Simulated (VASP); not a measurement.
# BAs (R3m) in VASP: notebook

BAs is run at these levels: r2SCAN; tasks: single point.

All numbers are computed with VASP 6.6.1; they aren't measurements. Logs are shortened: lines on timing, memory, paths and dates and some standing lists are left out, and cuts for length are marked.

## Step 1: The cell of the first run

The structure is trigonal, space group R3m (No. 160). The conventional cell has a = 3.378 Å, b = 3.378 Å, c = 8.274 Å, α = 90.00°, β = 90.00°, γ = 120.00°. Within 2.7 Å of B (site symmetry 3m) lie 4 As at 2.04 to 2.14 Å. As (site symmetry 3m) has 4 B at 2.04 to 2.14 Å within 2.7 Å.

## Step 2: Single point, r2SCAN (all B atoms moved +0.075 Å, as atom 1 along Cartesian [1 1 1])

File POSCAR:

```
BAs
1.0
    0.0000000000      2.3885000000      2.3885000000
    2.3885000000      0.0000000000      2.3885000000
    2.3885000000      2.3885000000      0.0000000000
B As
1 1
Direct
    0.0090645322      0.0090645322      0.0090645322
    0.7500000000      0.7500000000      0.7500000000
```

File INCAR.step1:

```
SYSTEM = BAs
PREC = Accurate
ENCUT = 550
ISMEAR = 0
SIGMA = 0.05
LREAL = .False.
LASPH = .True.
NELM = 120
NBANDS = 11
GGA = PE
ALGO = Normal
EDIFF = 1E-5
LWAVE = .True.
LCHARG = .False.
GGA_COMPAT = .False.
```

File INCAR.step2:

```
SYSTEM = BAs
PREC = Accurate
ENCUT = 550
EDIFF = 1E-6
ISMEAR = 0
SIGMA = 0.05
LREAL = .False.
LASPH = .True.
NELM = 120
ALGO = Normal
ISIF = 2
LWAVE = .False.
LCHARG = .False.
METAGGA = R2SCAN
LMIXTAU = .True.
NBANDS = 11
ISTART = 1
GGA_COMPAT = .False.
```

File KPOINTS:

```
regular mesh
0
Gamma
  10 10 10
  0 0 0
```

Potentials or basis: VASP PAW PBE potentials, release 64 (B, As).

Command:

```
> cat potpaw_PBE.64/B/POTCAR potpaw_PBE.64/As/POTCAR > POTCAR
> cp INCAR.step1 INCAR
> mpirun -np 1 vasp_std > vasp.out
> cp INCAR.step2 INCAR
> mpirun -np 1 vasp_std > vasp.out
```

OUTCAR:

```text
SYSTEM = BAs
   PREC = Accurate
   ENCUT = 550
   EDIFF = 1E-6
   ISMEAR = 0
   LREAL = .False.
   LASPH = .True.
   NELM = 120
   ISIF = 2
   METAGGA = R2SCAN
   ISTART = 1

 ion  position               nearest neighbor table
   1  0.009  0.009  0.009-   2 2.04   2 2.04   2 2.04   2 2.14
   2  0.750  0.750  0.750-   1 2.04   1 2.04   1 2.04   1 2.14

  LATTYP: Found a face centered cubic cell.
 ALAT       =     4.7770000000

  Lattice vectors:

 A1 = (   0.0000000000,   2.3885000000,   2.3885000000)
 A2 = (   2.3885000000,   0.0000000000,   2.3885000000)
 A3 = (   2.3885000000,   2.3885000000,   0.0000000000)

Analysis of symmetry for initial positions (statically):
=====================================================================
 Subroutine PRICEL returns:
 Original cell was already a primitive cell.

 Routine SETGRP: Setting up the symmetry group for a
 face centered cubic supercell.

 Subroutine GETGRP returns: Found  6 space group operations
 (whereof  6 operations were pure point group operations)
 out of a pool of 48 trial point group operations.

The static configuration has the point symmetry C_3v.

Analysis of symmetry for dynamics (positions and initial velocities):
=====================================================================
 Subroutine PRICEL returns:
 Original cell was already a primitive cell.

 Routine SETGRP: Setting up the symmetry group for a
 face centered cubic supercell.

 Subroutine GETGRP returns: Found  6 space group operations
 (whereof  6 operations were pure point group operations)
 out of a pool of 48 trial point group operations.

The dynamic configuration has the point symmetry C_3v.

 Subroutine INISYM returns: Found  6 space group operations
 (whereof  6 operations are pure point group operations),
 and found     1 'primitive' translations

----------------------------------------------------------------------------------------

                                     Primitive cell

  volume of cell :      27.2525

  direct lattice vectors                    reciprocal lattice vectors
     0.000000000  2.388500000  2.388500000    -0.209336404  0.209336404  0.209336404
     2.388500000  0.000000000  2.388500000     0.209336404 -0.209336404  0.209336404
     2.388500000  2.388500000  0.000000000     0.209336404  0.209336404 -0.209336404

  length of vectors
     3.377849094  3.377849094  3.377849094     0.362581287  0.362581287  0.362581287

  position of ions in fractional coordinates (direct lattice)
     0.009064532  0.009064532  0.009064532
     0.750000000  0.750000000  0.750000000

  ion indices of the primitive-cell ions
   primitive index   ion index
                 1           1
                 2           2

----------------------------------------------------------------------------------------

 KPOINTS: regular mesh

Automatic generation of k-mesh.
 Grid dimensions read from file:
 generate k-points for:   10   10   10

 Generating k-lattice:

  Cartesian coordinates                     Fractional coordinates (reciprocal lattice)
    -0.020933640  0.020933640  0.020933640     0.100000000  0.000000000  0.000000000
     0.020933640 -0.020933640  0.020933640     0.000000000  0.100000000  0.000000000
     0.020933640  0.020933640 -0.020933640     0.000000000  0.000000000  0.100000000

  Length of vectors
     0.036258129  0.036258129  0.036258129

  Shift w.r.t. Gamma in fractional coordinates (k-lattice)
     0.000000000  0.000000000  0.000000000

 Subroutine IBZKPT returns following result:
 ===========================================

 Found    116 irreducible k-points:

 Following reciprocal coordinates:
            Coordinates               Weight
  0.000000  0.000000  0.000000      1.000000
  0.100000  0.000000  0.000000      6.000000
  0.100000  0.100000  0.100000      2.000000
  0.200000  0.000000  0.000000      6.000000
  0.200000  0.200000  0.200000      2.000000
  0.300000  0.000000  0.000000      6.000000
[... 16 lines left out ...]
  0.100000  0.100000 -0.400000      6.000000
  0.500000  0.400000  0.500000      6.000000
 [... further k-points ...]
   k-points           NKPTS =    116   k-points in BZ     NKDIM =    116   number of bands    NBANDS=     11
   number of dos      NEDOS =    301   number of ions     NIONS =      2
   total plane-waves  NPLWV =  21952
   dimension x,y,z NGX =    28 NGY =   28 NGZ =   28
   dimension x,y,z NGXF=    56 NGYF=   56 NGZF=   56
   ions per type =               1   1
   NGX,Y,Z   is equivalent  to a cutoff of  13.78, 13.78, 13.78 a.u.
   NGXF,Y,Z  is equivalent  to a cutoff of  27.56, 27.56, 27.56 a.u.
 SYSTEM =  BAs
   PREC   = accura    normal or accurate (medium, high low for compatibility)
   ISTART =      1    job   : 0-new  1-cont  2-samecut
   ICHARG =      0    charge: 1-file 2-atom 10-const
   ISPIN  =      1    spin polarized calculation?
   LNONCOLLINEAR =      F non collinear calculations
   LSORBIT =      F    spin-orbit coupling
   LASPH  =      T    aspherical Exc in radial PAW
   ENCUT  =  550.0 eV  40.42 Ry    6.36 a.u.   6.46  6.46  6.46*2*pi/ulx,y,z
   NELM   =    120;   NELMIN=  2; NELMDL=  0     # of ELM steps
   EDIFF  = 0.1E-05   stopping-criterion for ELM
   LREAL  =      F    real-space projection
   EDIFFG = 0.1E-04   stopping-criterion for IOM
   NSW    =      0    number of steps for IOM
   IBRION =     -1    ionic relax: 0-MD 1-quasi-New 2-CG
   NFREE  =      0    steps in history (QN), initial steepest desc. (CG)
   ISIF   =      2    stress and relaxation
   ISYM   =      2    0-nonsym 1-usesym 2-fastsym
   POTIM  = 0.5000    time-step for ionic-motion
   TEBEG  =    0.0;   TEEND  =   0.0 temperature during run
   PSTRESS=    0.0 pullay stress
   NELECT =       8.0000    total number of electrons
   NUPDOWN=      -1.0000    fix difference up-down
   EMIN   =  10.00;   EMAX   =-10.00  energy-range for DOS
   EFERMI =   0.00;   METHOD = LEGACY
   ISMEAR =     0;   SIGMA  =   0.05  broadening in eV -4-tet -1-fermi 0-gaus
   EFERMI_NEDOS =   21; number of points for ismear=-14 and -15
   IALGO  =     38    algorithm
   IMIX   =      4    mixing-type and parameters
     AMIX     =   0.40;   BMIX     =  1.00
     AMIX_MAG =   1.60;   BMIX_MAG =  1.00
  volume/ion in A,a.u.               =      13.63        91.95
  Fermi-wavevector in a.u.,A,eV,Ry     =   1.088018  2.056057 16.106360  1.183784
  Thomas-Fermi vector in A             =   2.224191
   LORBIT       =      0    0 simple, 1 ext, 2 COOP (PROOUT), +10 PAW based schemes
   METAGGA = R2SCAN    functional components
   LHFCALC =     F    Hartree Fock is set to
   AEXX    =    0.0000 exact exchange contribution
   IVDW    =     0    specifies the selected vdW correction
   LEPSILON=     F    determine dielectric tensor
   LRPA    =     F    only Hartree local field effects (RPA)
 non-spin polarized calculation
 Gauss-broadening in eV      SIGMA  =   0.05
  energy-cutoff  :      550.00
  volume of cell :       27.25
 maximum number of plane-waves:       821
 NGX is ok and might be reduce to    28
   NGX = 13   NGY = 13   NGZ = 13

 number of electron       8.0000000 magnetization

 Free energy of the ion-electron system (eV)
  ---------------------------------------------------
  ext. energy  EPLUGINS =         0.00000000
  ---------------------------------------------------
  free energy    TOTEN  =       -22.21171827 eV

  energy without entropy =      -22.21171827  energy(sigma->0) =      -22.21171827

 E-fermi :   6.9682     XC(G=0): -11.1338

 val. band max:        6.6799735085   @ k =   0.0000   0.0000   0.0000
 cond. band min:       7.3652358716   @ k =   0.4000   0.4000   0.0000
 fundamental gap:      0.6852623631
 Fermi energy:         6.9681795374

 k-point     1 :       0.0000    0.0000    0.0000
  band No.  band energies     occupation
      1     -10.1406      2.00000
      2       5.7080      2.00000
      3       5.7080      2.00000
      4       6.6800      2.00000
      5       8.9880      0.00000
      6       9.6989      0.00000
      7       9.6989      0.00000
      8      11.1676      0.00000
      9      16.3862      0.00000
     10      19.4647      0.00000
     11      19.4647      0.00000

 k-point     2 :       0.1000    0.0000    0.0000
  band No.  band energies     occupation
      1      -9.9676      2.00000
      2       4.3738      2.00000
      3       5.4004      2.00000
      4       6.2116      2.00000
      5       9.3979      0.00000
      6       9.9303      0.00000
      7      10.1452      0.00000
      8      12.0473      0.00000
      9      17.0215      0.00000
     10      18.4162      0.00000
     11      18.4349      0.00000

 k-point     3 :       0.1000    0.1000    0.1000
  band No.  band energies     occupation
      1      -9.9701      2.00000
      2       4.9502      2.00000
      3       5.4473      2.00000
      4       5.4473      2.00000
      5       9.4706      0.00000
      6      10.0396      0.00000
      7      10.0396      0.00000
      8      12.0514      0.00000
      9      17.0606      0.00000
     10      18.5383      0.00000
     11      18.5383      0.00000

 k-point     4 :       0.2000    0.0000    0.0000
  band No.  band energies     occupation
      1      -9.4570      2.00000
      2       1.9539      2.00000
      3       4.7973      2.00000
      4       5.5053      2.00000
      5       9.5125      0.00000
      6      10.3712      0.00000
      7      11.0108      0.00000
      8      13.7728      0.00000
      9      17.6028      0.00000
     10      17.6404      0.00000
     11      18.1188      0.00000
[... 239 lines left out ...]
 k-point    22 :       0.5000    0.1000    0.0000
  band No.  band energies     occupation
      1      -7.0267      2.00000
      2      -3.0885      2.00000
      3       3.0194      2.00000
      4       4.0004      2.00000
      5       9.5650      0.00000
      6      11.0666      0.00000
      7      11.8082      0.00000
      8      15.7697      0.00000
      9      18.7299      0.00000
     10      20.6143      0.00000
     11      21.5857      0.00000

 k-point    23 :       0.1000    0.1000   -0.4000
  band No.  band energies     occupation
      1      -7.0248      2.00000
      2      -3.1029      2.00000
      3       3.4816      2.00000
      4       3.5285      2.00000
      5       9.5814      0.00000
      6      10.7029      0.00000
      7      12.2308      0.00000
      8      15.8633      0.00000
      9      18.6773      0.00000
     10      20.8970      0.00000
     11      21.0925      0.00000

 k-point    24 :       0.5000    0.4000    0.5000
  band No.  band energies     occupation
      1      -7.1595      2.00000
      2      -2.6824      2.00000
      3       3.1060      2.00000
      4       3.6579      2.00000
      5       9.4228      0.00000
      6      10.9307      0.00000
      7      11.5944      0.00000
      8      15.6604      0.00000
      9      19.0822      0.00000
     10      20.7835      0.00000
     11      21.6719      0.00000

 [... further k-points ...]
[... 5 lines left out ...]
  --------------------------------------------------------------------------------------
  -------------------------------------------------------------------------------------
  Total        0.2058970      0.2058970      0.2058970     -0.2517677     -0.2517677     -0.2517677
  in kB       12.1047206     12.1047206     12.1047206    -14.8014680    -14.8014680    -14.8014680
  external PRESSURE =      12.1047206 kB  Pullay stress =       0.0000000 kB

 VOLUME and BASIS-vectors are now :
 -----------------------------------------------------------------------------
  energy-cutoff  :      550.00
  volume of cell :       27.25
      direct lattice vectors                 reciprocal lattice vectors
     0.000000000  2.388500000  2.388500000    -0.209336404  0.209336404  0.209336404
     2.388500000  0.000000000  2.388500000     0.209336404 -0.209336404  0.209336404
     2.388500000  2.388500000  0.000000000     0.209336404  0.209336404 -0.209336404

 POSITION                                       TOTAL-FORCE (eV/Angst)
 -----------------------------------------------------------------------------------
      0.04330      0.04330      0.04330        -0.656557     -0.656557     -0.656557
      3.58275      3.58275      3.58275         0.656557      0.656557      0.656557
 -----------------------------------------------------------------------------------
    total drift:                               -0.000014     -0.000014     -0.000014

  FREE ENERGIE OF THE ION-ELECTRON SYSTEM (eV)
  ---------------------------------------------------
  free  energy   TOTEN  =       -22.2117182689 eV

  energy  without entropy=      -22.2117182689  energy(sigma->0) =      -22.21171827
```

Run time: 1.7 min. Hardware: 1 thread of Intel Xeon Platinum 8375C at 2.90GHz (Ice Lake), shared host; peak memory 0.19 GiB.

Results:

```
Free energy            : -22.2117 eV
Pressure               : 1.2 GPa
Largest force          : 1.137 eV/Å
Band gap on the k mesh : 0.69 eV, indirect (least direct gap 2.31 eV)
```

Forces on the atoms (eV/Å):
```
B   -0.657 -0.657 -0.657
As   0.657  0.657  0.657
```

Levels at points of the mesh, in eV from the valence-band top:
| k point | band 1 | band 2 | band 3 | band 4 | band 5 | band 6 | band 7 | band 8 |
| --- | --- | --- | --- | --- | --- | --- | --- | --- |
| (0.00, 0.00, 0.00) | -16.82 | -0.97 | -0.97 | 0.00 | 2.31 | 3.02 | 3.02 | 4.49 |
| (0.50, 0.00, 0.00) | -13.76 | -10.00 | -2.90 | -2.22 | 2.34 | 3.98 | 4.94 | 8.95 |
| (0.50, 0.50, 0.50) | -13.91 | -9.59 | -2.68 | -2.68 | 2.20 | 4.24 | 4.24 | 8.78 |
| (0.50, 0.50, 0.00) | -12.37 | -9.72 | -5.07 | -4.85 | 0.85 | 1.11 | 11.41 | 11.62 |

Caveat: the cell differs from its parent crystal (all B atoms moved +0.075 Å, as atom 1 along Cartesian [1 1 1]); the PAW data sets were made with another functional, which shifts forces and pressure a little. A k mesh can miss the band edges.

## Step 3: Single point, r2SCAN (all B atoms moved +0.150 Å, as atom 1 along Cartesian [1 1 1])

Edit POSCAR of step 2 so:

```diff
@@ -8,3 +8,3 @@
 Direct
-    0.0090645322      0.0090645322      0.0090645322
+    0.0181290643      0.0181290643      0.0181290643
     0.7500000000      0.7500000000      0.7500000000
```

File INCAR.step1:

```
SYSTEM = BAs
ALGO = Normal
EDIFF = 1E-5
ENCUT = 550
GGA = PE
GGA_COMPAT = .FALSE.
ISMEAR = 0
LASPH = .TRUE.
LCHARG = .FALSE.
LREAL = .FALSE.
LWAVE = .TRUE.
NBANDS = 11
NELM = 120
PREC = Accurate
SIGMA = 0.05
```

File INCAR.step2:

```
SYSTEM = BAs
ALGO = Normal
EDIFF = 1E-6
ENCUT = 550
GGA_COMPAT = .FALSE.
ISIF = 2
ISMEAR = 0
ISTART = 1
LASPH = .TRUE.
LCHARG = .FALSE.
LMIXTAU = .TRUE.
LREAL = .FALSE.
LWAVE = .FALSE.
METAGGA = R2SCAN
NBANDS = 11
NELM = 120
PREC = Accurate
SIGMA = 0.05
```

File KPOINTS:

```
k-points
0
G
  10 10 10
  0 0 0
```

Potentials or basis: VASP PAW PBE potentials, release 64 (B, As).

Command:

```
> cat potpaw_PBE.64/B/POTCAR potpaw_PBE.64/As/POTCAR > POTCAR
> cp INCAR.step1 INCAR
> mpirun -np 1 vasp_std > vasp.out
> cp INCAR.step2 INCAR
> mpirun -np 1 vasp_std > vasp.out
```

It took 1.7 min on 1 thread of Intel Xeon Platinum 8375C at 2.90GHz (Ice Lake), shared host; peak memory 0.19 GiB.

The run converged. Its results:

```
Free energy            : -22.0934 eV
Pressure               : 2.1 GPa
Largest force          : 1.955 eV/Å
Band gap on the k mesh : zero (band 4 reaches 7.34 eV, above the bottom of band 5 at 7.30 eV)
```

Forces on the atoms (eV/Å):
```
B   -1.129 -1.129 -1.129
As   1.129  1.129  1.129
```

Stress tensor (GPa, compression positive):
```
 2.06 -2.43 -2.43
-2.43  2.06 -2.43
-2.43 -2.43  2.06
```

Levels at points of the mesh, in eV from the Fermi level:
```
           k point  band 1  band 2  band 3  band 4  band 5  band 6  band 7  band 8
(0.00, 0.00, 0.00)  -17.42   -1.85   -1.85    0.08    1.28    2.63    2.63    3.88
(0.50, 0.00, 0.00)  -14.34  -10.69   -3.77   -2.43    1.70    3.03    4.87    8.36
(0.50, 0.50, 0.50)  -14.61   -9.90   -3.35   -3.35    1.51    3.51    3.51    8.04
(0.50, 0.50, 0.00)  -13.00  -10.32   -5.77   -5.29    0.14    0.57   10.82   11.16
```

Caveat: the cell differs from its parent crystal (all B atoms moved +0.150 Å, as atom 1 along Cartesian [1 1 1]); the PAW data sets were made with another functional, which shifts forces and pressure a little.
